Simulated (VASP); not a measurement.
# Cd (I4/mmm) in VASP: notebook

Cd is run at these levels: PBE; tasks: single point, relaxation of cell and atoms.

Everything below comes from runs of VASP 6.6.1. Logs are shortened: lines on timing, memory, paths and dates and some standing lists are left out, and cuts for length are marked.

## Step 1: The cell of the first run

It takes space group I4/mmm (No. 139, tetragonal). Conventional cell: a = 3.985 Å, b = 3.985 Å, c = 2.937 Å, α = 90.00°, β = 90.00°, γ = 90.00°. Cd (site symmetry 4/mmm) has 10 Cd at 2.94 to 3.18 Å within 3.9 Å.

## Step 2: Single point, PBE

INCAR reads:

```
SYSTEM = Cd
PREC = Accurate ; ENCUT = 520
EDIFF = 1E-6 ; ISMEAR = 0
SIGMA = 0.1 ; LREAL = .FALSE.
LASPH = .TRUE. ; NELM = 100
ALGO = Normal ; ISIF = 2
LWAVE = .FALSE. ; LCHARG = .FALSE.
GGA = PE ; NBANDS = 12
```

KPOINTS reads:

```
regular mesh
0
G
  14 14 14
  0 0 0
```

POSCAR reads:

```
Cd
1.0
   -1.9922792292      1.9922792292      1.4682856781
    1.9922792292     -1.9922792292      1.4682856781
    1.9922792292      1.9922792292     -1.4682856781
Cd
1
Direct
    0.0000000000      0.0000000000      0.0000000000
```

Potentials or basis: VASP PAW PBE potentials, release 64 (Cd).

Command:

```bash
cat potpaw_PBE.64/Cd/POTCAR > POTCAR
mpirun -np 1 vasp_std > vasp.out
```

OUTCAR:

```text
SYSTEM = Cd
   PREC = Accurate
   ENCUT = 520
   EDIFF = 1E-6
   ISMEAR = 0
   LREAL = .FALSE.
   LASPH = .TRUE.
   NELM = 100
   ISIF = 2
   GGA = PE

 ion  position               nearest neighbor table
   1  0.000  0.000  0.000-

  LATTYP: Found a body centered tetragonal cell.
 ALAT       =     3.9845584584
 C/A-ratio  =     0.7369878964

  Lattice vectors:

 A1 = (  -1.9922792292,   1.9922792292,   1.4682856781)
 A2 = (   1.9922792292,  -1.9922792292,   1.4682856781)
 A3 = (   1.9922792292,   1.9922792292,  -1.4682856781)

Analysis of symmetry for initial positions (statically):
=====================================================================
 Subroutine PRICEL returns:
 Original cell was already a primitive cell.

 Routine SETGRP: Setting up the symmetry group for a
 body centered tetragonal supercell.

 Subroutine GETGRP returns: Found 16 space group operations
 (whereof 16 operations were pure point group operations)
 out of a pool of 16 trial point group operations.

The static configuration has the point symmetry D_4h.

Analysis of symmetry for dynamics (positions and initial velocities):
=====================================================================
 Subroutine PRICEL returns:
 Original cell was already a primitive cell.

 Routine SETGRP: Setting up the symmetry group for a
 body centered tetragonal supercell.

 Subroutine GETGRP returns: Found 16 space group operations
 (whereof 16 operations were pure point group operations)
 out of a pool of 16 trial point group operations.

The dynamic configuration has the point symmetry D_4h.

 Subroutine INISYM returns: Found 16 space group operations
 (whereof 16 operations are pure point group operations),
 and found     1 'primitive' translations

----------------------------------------------------------------------------------------

                                     Primitive cell

  volume of cell :      23.3115

  direct lattice vectors                    reciprocal lattice vectors
    -1.992279229  1.992279229  1.468285678     0.000000000  0.250968836  0.340533186
     1.992279229 -1.992279229  1.468285678     0.250968836  0.000000000  0.340533186
     1.992279229  1.992279229 -1.468285678     0.250968836  0.250968836  0.000000000

  length of vectors
     3.177139576  3.177139576  3.177139576     0.423022703  0.423022703  0.354923532

  position of ions in fractional coordinates (direct lattice)
     0.000000000  0.000000000  0.000000000

  ion indices of the primitive-cell ions
   primitive index   ion index
                 1           1

----------------------------------------------------------------------------------------

 KPOINTS: regular mesh

Automatic generation of k-mesh.
 Grid dimensions read from file:
 generate k-points for:   14   14   14

 Generating k-lattice:

  Cartesian coordinates                     Fractional coordinates (reciprocal lattice)
     0.000000000  0.017926345  0.024323799     0.071428571  0.000000000  0.000000000
     0.017926345  0.000000000  0.024323799     0.000000000  0.071428571  0.000000000
     0.017926345  0.017926345  0.000000000     0.000000000  0.000000000  0.071428571

  Length of vectors
     0.030215907  0.030215907  0.025351681

  Shift w.r.t. Gamma in fractional coordinates (k-lattice)
     0.000000000  0.000000000  0.000000000

 Subroutine IBZKPT returns following result:
 ===========================================

 Found    244 irreducible k-points:

 Following reciprocal coordinates:
            Coordinates               Weight
  0.000000  0.000000  0.000000      1.000000
  0.071429  0.000000  0.000000      8.000000
  0.142857  0.000000  0.000000      8.000000
  0.214286 -0.000000  0.000000      8.000000
  0.285714 -0.000000  0.000000      8.000000
  0.357143  0.000000  0.000000      8.000000
[... 16 lines left out ...]
  0.214286  0.142857  0.000000     16.000000
  0.285714  0.142857  0.000000     16.000000
 [... further k-points ...]
   k-points           NKPTS =    244   k-points in BZ     NKDIM =    244   number of bands    NBANDS=     12
   number of dos      NEDOS =    301   number of ions     NIONS =      1
   total plane-waves  NPLWV =  13824
   dimension x,y,z NGX =    24 NGY =   24 NGZ =   24
   dimension x,y,z NGXF=    48 NGYF=   48 NGZF=   48
   ions per type =               1
   NGX,Y,Z   is equivalent  to a cutoff of  12.56, 12.56, 12.56 a.u.
   NGXF,Y,Z  is equivalent  to a cutoff of  25.12, 25.12, 25.12 a.u.
 SYSTEM =  Cd
   PREC   = accura    normal or accurate (medium, high low for compatibility)
   ISTART =      0    job   : 0-new  1-cont  2-samecut
   ICHARG =      2    charge: 1-file 2-atom 10-const
   ISPIN  =      1    spin polarized calculation?
   LNONCOLLINEAR =      F non collinear calculations
   LSORBIT =      F    spin-orbit coupling
   LASPH  =      T    aspherical Exc in radial PAW
   ENCUT  =  520.0 eV  38.22 Ry    6.18 a.u.   5.91  5.91  5.91*2*pi/ulx,y,z
   NELM   =    100;   NELMIN=  2; NELMDL= -5     # of ELM steps
   EDIFF  = 0.1E-05   stopping-criterion for ELM
   LREAL  =      F    real-space projection
   EDIFFG = 0.1E-04   stopping-criterion for IOM
   NSW    =      0    number of steps for IOM
   IBRION =     -1    ionic relax: 0-MD 1-quasi-New 2-CG
   NFREE  =      0    steps in history (QN), initial steepest desc. (CG)
   ISIF   =      2    stress and relaxation
   ISYM   =      2    0-nonsym 1-usesym 2-fastsym
   POTIM  = 0.5000    time-step for ionic-motion
   TEBEG  =    0.0;   TEEND  =   0.0 temperature during run
   PSTRESS=    0.0 pullay stress
   NELECT =      12.0000    total number of electrons
   NUPDOWN=      -1.0000    fix difference up-down
   EMIN   =  10.00;   EMAX   =-10.00  energy-range for DOS
   EFERMI =   0.00;   METHOD = LEGACY
   ISMEAR =     0;   SIGMA  =   0.10  broadening in eV -4-tet -1-fermi 0-gaus
   EFERMI_NEDOS =   21; number of points for ismear=-14 and -15
   IALGO  =     38    algorithm
   IMIX   =      4    mixing-type and parameters
     AMIX     =   0.40;   BMIX     =  1.00
     AMIX_MAG =   1.60;   BMIX_MAG =  1.00
  volume/ion in A,a.u.               =      23.31       157.31
  Fermi-wavevector in a.u.,A,eV,Ry     =   1.312033  2.479384 23.421503  1.721432
  Thomas-Fermi vector in A             =   2.442454
   LORBIT       =      0    0 simple, 1 ext, 2 COOP (PROOUT), +10 PAW based schemes
   GGA     = PE    functional components
   LHFCALC =     F    Hartree Fock is set to
   AEXX    =    0.0000 exact exchange contribution
   IVDW    =     0    specifies the selected vdW correction
   LEPSILON=     F    determine dielectric tensor
   LRPA    =     F    only Hartree local field effects (RPA)
 non-spin polarized calculation
 Gauss-broadening in eV      SIGMA  =   0.10
  energy-cutoff  :      520.00
  volume of cell :       23.31
 maximum number of plane-waves:       654
   NGX = 11   NGY = 11   NGZ = 11

 number of electron      11.9999999 magnetization

 Free energy of the ion-electron system (eV)
  ---------------------------------------------------
  ext. energy  EPLUGINS =         0.00000000
  ---------------------------------------------------
  free energy    TOTEN  =        -0.74806310 eV

  energy without entropy =       -0.74633548  energy(sigma->0) =       -0.74719929

 E-fermi :   2.3448     XC(G=0): -10.6182

 val. band max:        2.3406875648   @ k =  -0.3571   0.5000   0.3571
 cond. band min:       2.3485255985   @ k =   0.3571   0.1429   0.1429
 fundamental gap:      0.0078380337
 Fermi energy:         2.3448295214

 k-point     1 :       0.0000    0.0000    0.0000
  band No.  band energies     occupation
      1      -6.9969      2.00000
      2      -6.8582      2.00000
      3      -6.3266      2.00000
      4      -6.3266      2.00000
      5      -6.0242      2.00000
      6      -5.9096      2.00000
      7      13.4222      0.00000
      8      13.4222      0.00000
      9      17.1816      0.00000
     10      17.7144      0.00000
     11      20.8759      0.00000
     12      20.8759      0.00000

 k-point     2 :       0.0714    0.0000    0.0000
  band No.  band energies     occupation
      1      -6.9709      2.00000
      2      -6.7984      2.00000
      3      -6.3496      2.00000
      4      -6.3427      2.00000
      5      -6.0390      2.00000
      6      -5.7694      2.00000
      7      13.1494      0.00000
      8      13.1995      0.00000
      9      17.6420      0.00000
     10      18.0276      0.00000
     11      19.2364      0.00000
     12      20.0304      0.00000

 k-point     3 :       0.1429    0.0000    0.0000
  band No.  band energies     occupation
      1      -6.9142      2.00000
      2      -6.6595      2.00000
      3      -6.4196      2.00000
      4      -6.3689      2.00000
      5      -6.0766      2.00000
      6      -5.3113      2.00000
      7      12.5655      0.00000
      8      12.7015      0.00000
      9      16.0255      0.00000
     10      18.2753      0.00000
     11      18.4918      0.00000
     12      19.0797      0.00000
[... 286 lines left out ...]
 k-point    23 :       0.2143    0.1429    0.0000
  band No.  band energies     occupation
      1      -6.9916      2.00000
      2      -6.7647      2.00000
      3      -6.3569      2.00000
      4      -6.2039      2.00000
      5      -5.9279      2.00000
      6      -2.5616      2.00000
      7       9.0850      0.00000
      8      10.6637      0.00000
      9      10.9021      0.00000
     10      16.6841      0.00000
     11      16.8964      0.00000
     12      17.9393      0.00000

 k-point    24 :       0.2857    0.1429    0.0000
  band No.  band energies     occupation
      1      -7.0663      2.00000
      2      -6.8861      2.00000
      3      -6.2465      2.00000
      4      -6.1898      2.00000
      5      -5.7847      2.00000
      6      -1.0004      2.00000
      7       6.4360      0.00000
      8       9.3825      0.00000
      9      10.6015      0.00000
     10      15.8417      0.00000
     11      17.1024      0.00000
     12      18.1530      0.00000

 [... further k-points ...]
[... 5 lines left out ...]
  --------------------------------------------------------------------------------------
  -------------------------------------------------------------------------------------
  Total        0.0282807      0.0282807      0.0523740      0.0000000      0.0000000      0.0000000
  in kB        1.9437014      1.9437014      3.5996094      0.0000000      0.0000000      0.0000000
  external PRESSURE =       2.4956707 kB  Pullay stress =       0.0000000 kB

 VOLUME and BASIS-vectors are now :
 -----------------------------------------------------------------------------
  energy-cutoff  :      520.00
  volume of cell :       23.31
      direct lattice vectors                 reciprocal lattice vectors
    -1.992279229  1.992279229  1.468285678     0.000000000  0.250968836  0.340533186
     1.992279229 -1.992279229  1.468285678     0.250968836  0.000000000  0.340533186
     1.992279229  1.992279229 -1.468285678     0.250968836  0.250968836  0.000000000

 POSITION                                       TOTAL-FORCE (eV/Angst)
 -----------------------------------------------------------------------------------
      0.00000      0.00000      0.00000        -0.000000      0.000000      0.000000
 -----------------------------------------------------------------------------------
    total drift:                                0.000000      0.000000      0.000000

  FREE ENERGIE OF THE ION-ELECTRON SYSTEM (eV)
  ---------------------------------------------------
  free  energy   TOTEN  =        -0.7480631049 eV

  energy  without entropy=       -0.7463354832  energy(sigma->0) =       -0.74719929
```

Wall time 16 s (1 thread of Intel Xeon 6975P-C (Granite Rapids), shared host); peak memory 0.19 GiB.

What came out:

```
Free energy            : -0.7481 eV
Pressure               : 0.2 GPa
Band gap on the k mesh : zero (band 6 reaches 4.55 eV, above the bottom of band 7 at -0.16 eV)
```

Levels at points of the mesh, in eV from the Fermi level:
| k point | band 3 | band 4 | band 5 | band 6 | band 7 | band 8 | band 9 | band 10 |
| --- | --- | --- | --- | --- | --- | --- | --- | --- |
| (0.00, 0.00, 0.00) | -8.67 | -8.67 | -8.37 | -8.25 | 11.08 | 11.08 | 14.84 | 15.37 |
| (0.50, 0.00, 0.00) | -8.59 | -8.23 | -8.05 | -1.15 | 0.48 | 8.00 | 8.48 | 12.17 |
| (0.50, 0.50, 0.00) | -8.77 | -8.63 | -8.14 | -2.57 | -2.50 | 14.06 | 14.54 | 15.83 |
| (0.50, 0.50, 0.50) | -8.20 | -8.20 | -8.13 | 1.37 | 1.37 | 2.74 | 6.05 | 9.54 |

(Continued in part 2 of 2.)
